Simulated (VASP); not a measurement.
# AsPt in VASP: further runs

AsPt is run at these levels: r2SCAN, PBE; tasks: single point.

All numbers are computed with VASP 6.6.1; they aren't measurements. Logs are shortened: lines on timing, memory, paths and dates and some standing lists are left out, and cuts for length are marked.

## (1) The cell of the first run

Symmetry: F-43m, No. 216, cubic system. The conventional cell has a = 5.626 Å, b = 5.626 Å, c = 5.626 Å, α = 90.00°, β = 90.00°, γ = 90.00°. Pt (site symmetry -43m) has 4 As at 2.44 Å within 3.2 Å. Within 3.2 Å of As (site symmetry -43m) lie 4 Pt at 2.44 Å.

## (2) Single point, r2SCAN

The input, POSCAR:

```
AsPt
1.0
    0.0000000000      2.8129469837      2.8129469837
    2.8129469837      0.0000000000      2.8129469837
    2.8129469837      2.8129469837      0.0000000000
Pt As
1 1
Direct
    0.0000000000      0.0000000000      0.0000000000
    0.2500000000      0.2500000000      0.2500000000
```

The input, INCAR.step1:

```
SYSTEM = AsPt
PREC = Accurate
ENCUT = 520
ISMEAR = 0
SIGMA = 0.05
LREAL = .FALSE.
LASPH = .TRUE.
NELM = 100
NBANDS = 14
GGA = PE
ALGO = Normal
EDIFF = 1E-4
LWAVE = .TRUE.
LCHARG = .FALSE.
```

The input, INCAR.step2:

```
SYSTEM = AsPt
PREC = Accurate
ENCUT = 520
EDIFF = 1E-7
ISMEAR = 0
SIGMA = 0.05
LREAL = .FALSE.
LASPH = .TRUE.
NELM = 100
ALGO = Normal
ISIF = 2
LWAVE = .FALSE.
LCHARG = .FALSE.
METAGGA = R2SCAN
LMIXTAU = .TRUE.
NBANDS = 14
ISTART = 1
```

The input, KPOINTS:

```
regular mesh
0
G
  12 12 12
  0 0 0
```

Potentials or basis: VASP PAW PBE potentials, release 64 (Pt, As).

Started as:

```console
$ cat potpaw_PBE.64/Pt/POTCAR potpaw_PBE.64/As/POTCAR > POTCAR
$ cp INCAR.step1 INCAR
$ mpirun -np 1 vasp_std > vasp.out
$ cp INCAR.step2 INCAR
$ mpirun -np 1 vasp_std > vasp.out
```

OUTCAR:

```text
SYSTEM = AsPt
   PREC = Accurate
   ENCUT = 520
   EDIFF = 1E-7
   ISMEAR = 0
   LREAL = .FALSE.
   LASPH = .TRUE.
   NELM = 100
   ISIF = 2
   METAGGA = R2SCAN
   ISTART = 1

 ion  position               nearest neighbor table
   1  0.000  0.000  0.000-   2 2.44   2 2.44   2 2.44   2 2.44
   2  0.250  0.250  0.250-   1 2.44   1 2.44   1 2.44   1 2.44

  LATTYP: Found a face centered cubic cell.
 ALAT       =     5.6258939674

  Lattice vectors:

 A1 = (   0.0000000000,   2.8129469837,   2.8129469837)
 A2 = (   2.8129469837,   0.0000000000,   2.8129469837)
 A3 = (   2.8129469837,   2.8129469837,   0.0000000000)

Analysis of symmetry for initial positions (statically):
=====================================================================
 Subroutine PRICEL returns:
 Original cell was already a primitive cell.

 Routine SETGRP: Setting up the symmetry group for a
 face centered cubic supercell.

 Subroutine GETGRP returns: Found 24 space group operations
 (whereof 24 operations were pure point group operations)
 out of a pool of 48 trial point group operations.

The static configuration has the point symmetry T_d .

Analysis of symmetry for dynamics (positions and initial velocities):
=====================================================================
 Subroutine PRICEL returns:
 Original cell was already a primitive cell.

 Routine SETGRP: Setting up the symmetry group for a
 face centered cubic supercell.

 Subroutine GETGRP returns: Found 24 space group operations
 (whereof 24 operations were pure point group operations)
 out of a pool of 48 trial point group operations.

The dynamic configuration has the point symmetry T_d .

 Subroutine INISYM returns: Found 24 space group operations
 (whereof 24 operations are pure point group operations),
 and found     1 'primitive' translations

----------------------------------------------------------------------------------------

                                     Primitive cell

  volume of cell :      44.5158

  direct lattice vectors                    reciprocal lattice vectors
     0.000000000  2.812946984  2.812946984    -0.177749528  0.177749528  0.177749528
     2.812946984  0.000000000  2.812946984     0.177749528 -0.177749528  0.177749528
     2.812946984  2.812946984  0.000000000     0.177749528  0.177749528 -0.177749528

  length of vectors
     3.978107775  3.978107775  3.978107775     0.307871214  0.307871214  0.307871214

  position of ions in fractional coordinates (direct lattice)
     0.000000000  0.000000000  0.000000000
     0.250000000  0.250000000  0.250000000

  ion indices of the primitive-cell ions
   primitive index   ion index
                 1           1
                 2           2

----------------------------------------------------------------------------------------

 KPOINTS: regular mesh

Automatic generation of k-mesh.
 Grid dimensions read from file:
 generate k-points for:   12   12   12

 Generating k-lattice:

  Cartesian coordinates                     Fractional coordinates (reciprocal lattice)
    -0.014812461  0.014812461  0.014812461     0.083333333  0.000000000  0.000000000
     0.014812461 -0.014812461  0.014812461     0.000000000  0.083333333  0.000000000
     0.014812461  0.014812461 -0.014812461     0.000000000  0.000000000  0.083333333

  Length of vectors
     0.025655935  0.025655935  0.025655935

  Shift w.r.t. Gamma in fractional coordinates (k-lattice)
     0.000000000  0.000000000  0.000000000

 Subroutine IBZKPT returns following result:
 ===========================================

 Found     72 irreducible k-points:

 Following reciprocal coordinates:
            Coordinates               Weight
  0.000000  0.000000  0.000000      1.000000
  0.083333  0.000000  0.000000      8.000000
  0.166667  0.000000  0.000000      8.000000
  0.250000  0.000000  0.000000      8.000000
  0.333333  0.000000  0.000000      8.000000
  0.416667  0.000000  0.000000      8.000000
[... 16 lines left out ...]
  0.500000  0.166667  0.000000     24.000000
 -0.416667  0.166667  0.000000     24.000000
 [... further k-points ...]
   k-points           NKPTS =     72   k-points in BZ     NKDIM =     72   number of bands    NBANDS=     14
   number of dos      NEDOS =    301   number of ions     NIONS =      2
   total plane-waves  NPLWV =  27000
   dimension x,y,z NGX =    30 NGY =   30 NGZ =   30
   dimension x,y,z NGXF=    60 NGYF=   60 NGZF=   60
   ions per type =               1   1
   NGX,Y,Z   is equivalent  to a cutoff of  12.54, 12.54, 12.54 a.u.
   NGXF,Y,Z  is equivalent  to a cutoff of  25.07, 25.07, 25.07 a.u.
 SYSTEM =  AsPt
   PREC   = accura    normal or accurate (medium, high low for compatibility)
   ISTART =      1    job   : 0-new  1-cont  2-samecut
   ICHARG =      0    charge: 1-file 2-atom 10-const
   ISPIN  =      1    spin polarized calculation?
   LNONCOLLINEAR =      F non collinear calculations
   LSORBIT =      F    spin-orbit coupling
   LASPH  =      T    aspherical Exc in radial PAW
   ENCUT  =  520.0 eV  38.22 Ry    6.18 a.u.   7.40  7.40  7.40*2*pi/ulx,y,z
   NELM   =    100;   NELMIN=  2; NELMDL=  0     # of ELM steps
   EDIFF  = 0.1E-06   stopping-criterion for ELM
   LREAL  =      F    real-space projection
   EDIFFG = 0.1E-05   stopping-criterion for IOM
   NSW    =      0    number of steps for IOM
   IBRION =     -1    ionic relax: 0-MD 1-quasi-New 2-CG
   NFREE  =      0    steps in history (QN), initial steepest desc. (CG)
   ISIF   =      2    stress and relaxation
   ISYM   =      2    0-nonsym 1-usesym 2-fastsym
   POTIM  = 0.5000    time-step for ionic-motion
   TEBEG  =    0.0;   TEEND  =   0.0 temperature during run
   PSTRESS=    0.0 pullay stress
   NELECT =      15.0000    total number of electrons
   NUPDOWN=      -1.0000    fix difference up-down
   EMIN   =  10.00;   EMAX   =-10.00  energy-range for DOS
   EFERMI =   0.00;   METHOD = LEGACY
   ISMEAR =     0;   SIGMA  =   0.05  broadening in eV -4-tet -1-fermi 0-gaus
   EFERMI_NEDOS =   21; number of points for ismear=-14 and -15
   IALGO  =     38    algorithm
   IMIX   =      4    mixing-type and parameters
     AMIX     =   0.40;   BMIX     =  1.00
     AMIX_MAG =   1.60;   BMIX_MAG =  1.00
  volume/ion in A,a.u.               =      22.26       150.20
  Fermi-wavevector in a.u.,A,eV,Ry     =   1.139201  2.152778 17.657355  1.297779
  Thomas-Fermi vector in A             =   2.275905
   LORBIT       =      0    0 simple, 1 ext, 2 COOP (PROOUT), +10 PAW based schemes
   METAGGA = R2SCAN    functional components
   LHFCALC =     F    Hartree Fock is set to
   AEXX    =    0.0000 exact exchange contribution
   IVDW    =     0    specifies the selected vdW correction
   LEPSILON=     F    determine dielectric tensor
   LRPA    =     F    only Hartree local field effects (RPA)
 non-spin polarized calculation
 Gauss-broadening in eV      SIGMA  =   0.05
  energy-cutoff  :      520.00
  volume of cell :       44.52
 maximum number of plane-waves:      1243
 NGX is ok and might be reduce to    30
   NGX = 15   NGY = 15   NGZ = 15

 number of electron      15.0000002 magnetization

 Free energy of the ion-electron system (eV)
  ---------------------------------------------------
  ext. energy  EPLUGINS =         0.00000000
  ---------------------------------------------------
  free energy    TOTEN  =       -66.54888443 eV

  energy without entropy =      -66.54732122  energy(sigma->0) =      -66.54810282

 E-fermi :   5.2851     XC(G=0): -10.8893

 val. band max:        5.2755616653   @ k =   0.4167   0.3333   0.0833
 cond. band min:       5.3249218126   @ k =   0.3333   0.2500   0.0833
 fundamental gap:      0.0493601473
 Fermi energy:         5.2850899352

 k-point     1 :       0.0000    0.0000    0.0000
  band No.  band energies     occupation
      1      -8.0264      2.00000
      2      -0.2352      2.00000
      3      -0.2352      2.00000
      4      -0.2352      2.00000
      5       1.8954      2.00000
      6       1.8954      2.00000
      7       8.0286      0.00000
      8       9.2824      0.00000
      9       9.2824      0.00000
     10       9.2824      0.00000
     11      12.5466      0.00000
     12      12.5466      0.00000
     13      12.5466      0.00000
     14      16.7334      0.00000

 k-point     2 :       0.0833    0.0000    0.0000
  band No.  band energies     occupation
      1      -7.9594      2.00000
      2      -0.2824      2.00000
      3      -0.2034      2.00000
      4      -0.2034      2.00000
      5       1.8860      2.00000
      6       1.8860      2.00000
      7       7.7098      0.00000
      8       9.1051      0.00000
      9       9.1051      0.00000
     10       9.2066      0.00000
     11      12.4842      0.00000
     12      12.7320      0.00000
     13      12.7320      0.00000
     14      17.2861      0.00000

 k-point     3 :       0.1667    0.0000    0.0000
  band No.  band energies     occupation
      1      -7.7700      2.00000
      2      -0.3927      2.00000
      3      -0.1201      2.00000
      4      -0.1201      2.00000
      5       1.8721      2.00000
      6       1.8721      2.00000
      7       6.6434      0.00000
      8       8.6640      0.00000
      9       8.6640      0.00000
     10       9.2900      0.00000
     11      12.6077      0.00000
     12      13.1607      0.00000
     13      13.1607      0.00000
     14      17.4409      0.00000

 k-point     4 :       0.2500    0.0000    0.0000
  band No.  band energies     occupation
      1      -7.4943      2.00000
      2      -0.4923      2.00000
      3      -0.0170      2.00000
      4      -0.0170      2.00000
      5       1.8873      2.00000
      6       1.8873      2.00000
      7       5.2368      1.82840
      8       8.1099      0.00000
      9       8.1099      0.00000
     10       9.4312      0.00000
     11      13.1573      0.00000
     12      13.5917      0.00000
     13      13.5917      0.00000
     14      17.0838      0.00000

 k-point     5 :       0.3333    0.0000    0.0000
  band No.  band energies     occupation
      1      -7.1960      2.00000
      2      -0.5088      2.00000
      3       0.0679      2.00000
      4       0.0679      2.00000
      5       1.9537      2.00000
      6       1.9537      2.00000
      7       3.8996      2.00000
      8       7.5693      0.00000
      9       7.5693      0.00000
     10       9.4709      0.00000
     11      13.8555      0.00000
[... 276 lines left out ...]
 k-point    22 :       0.4167    0.1667    0.0000
  band No.  band energies     occupation
      1      -6.9460      2.00000
      2      -0.6242      2.00000
      3       0.2137      2.00000
      4       0.3005      2.00000
      5       1.8420      2.00000
      6       2.1250      2.00000
      7       3.4741      2.00000
      8       6.3596      0.00000
      9       6.3993      0.00000
     10      10.7505      0.00000
     11      12.7424      0.00000
     12      14.2441      0.00000
     13      14.8799      0.00000
     14      17.7405      0.00000

 k-point    23 :       0.5000    0.1667    0.0000
  band No.  band energies     occupation
      1      -6.7746      2.00000
      2      -0.4396      2.00000
      3       0.1869      2.00000
      4       0.3250      2.00000
      5       1.9572      2.00000
      6       2.1064      2.00000
      7       2.7299      2.00000
      8       5.8954      0.00000
      9       6.3795      0.00000
     10      10.6674      0.00000
     11      12.9734      0.00000
     12      14.7295      0.00000
     13      15.3346      0.00000
     14      17.7812      0.00000

 k-point    24 :      -0.4167    0.1667    0.0000
  band No.  band energies     occupation
      1      -6.7518      2.00000
      2      -0.2903      2.00000
      3       0.0860      2.00000
      4       0.3060      2.00000
      5       1.9420      2.00000
      6       2.0010      2.00000
      7       2.7737      2.00000
      8       5.5775      0.00000
      9       6.6653      0.00000
     10      10.6608      0.00000
     11      13.0028      0.00000
     12      14.5300      0.00000
     13      15.9123      0.00000
     14      17.8202      0.00000

 [... further k-points ...]

------------------------ aborting loop because EDIFF is reached ----------------------------------------

  FORCE on cell =-STRESS in cart. coord.  units (eV):
  Direction    XX          YY          ZZ          XY          YZ          ZX
  --------------------------------------------------------------------------------------
  -------------------------------------------------------------------------------------
  Total       -0.9879374     -0.9879374     -0.9879374     -0.0000000      0.0000000     -0.0000000
  in kB      -35.5570222    -35.5570222    -35.5570222     -0.0000000      0.0000000     -0.0000000
  external PRESSURE =     -35.5570222 kB  Pullay stress =       0.0000000 kB

 VOLUME and BASIS-vectors are now :
 -----------------------------------------------------------------------------
  energy-cutoff  :      520.00
  volume of cell :       44.52
      direct lattice vectors                 reciprocal lattice vectors
     0.000000000  2.812946984  2.812946984    -0.177749528  0.177749528  0.177749528
     2.812946984  0.000000000  2.812946984     0.177749528 -0.177749528  0.177749528
     2.812946984  2.812946984  0.000000000     0.177749528  0.177749528 -0.177749528

 POSITION                                       TOTAL-FORCE (eV/Angst)
 -----------------------------------------------------------------------------------
      0.00000      0.00000      0.00000         0.000000      0.000000      0.000000
      1.40647      1.40647      1.40647        -0.000000     -0.000000     -0.000000
 -----------------------------------------------------------------------------------
    total drift:                                0.000000      0.000000      0.000000

  FREE ENERGIE OF THE ION-ELECTRON SYSTEM (eV)
  ---------------------------------------------------
  free  energy   TOTEN  =       -66.5488844299 eV

  energy  without entropy=      -66.5473212161  energy(sigma->0) =      -66.54810282
```

Run time: 89 s. Hardware: 1 thread of Intel Xeon 6975P-C (Granite Rapids), shared host; peak memory 0.2 GiB.

Results:

| Quantity | Value |
| --- | --- |
| Free energy | -66.5489 eV |
| Pressure | -3.6 GPa |
| Band gap on the k mesh | zero (an odd number of electrons rules out a gap without spin polarisation) |

Levels at points of the mesh, in eV from the Fermi level:
```
           k point  band 4  band 5  band 6  band 7  band 8  band 9  band 10  band 11
(0.00, 0.00, 0.00)   -5.52   -3.39   -3.39    2.74    4.00    4.00     4.00     7.26
(0.50, 0.00, 0.00)   -5.16   -3.20   -3.20   -2.79    1.73    1.73     4.15     8.69
(0.50, 0.50, 0.00)   -4.19   -3.13   -2.99   -2.70   -0.84   -0.84     5.45     5.85
```

Caveat: the cell stands under tension; the PAW data sets were made with another functional, which shifts forces and pressure a little; spin-orbit coupling is left out, which moves the levels of the heavy elements.

[end of part 1 of 2]
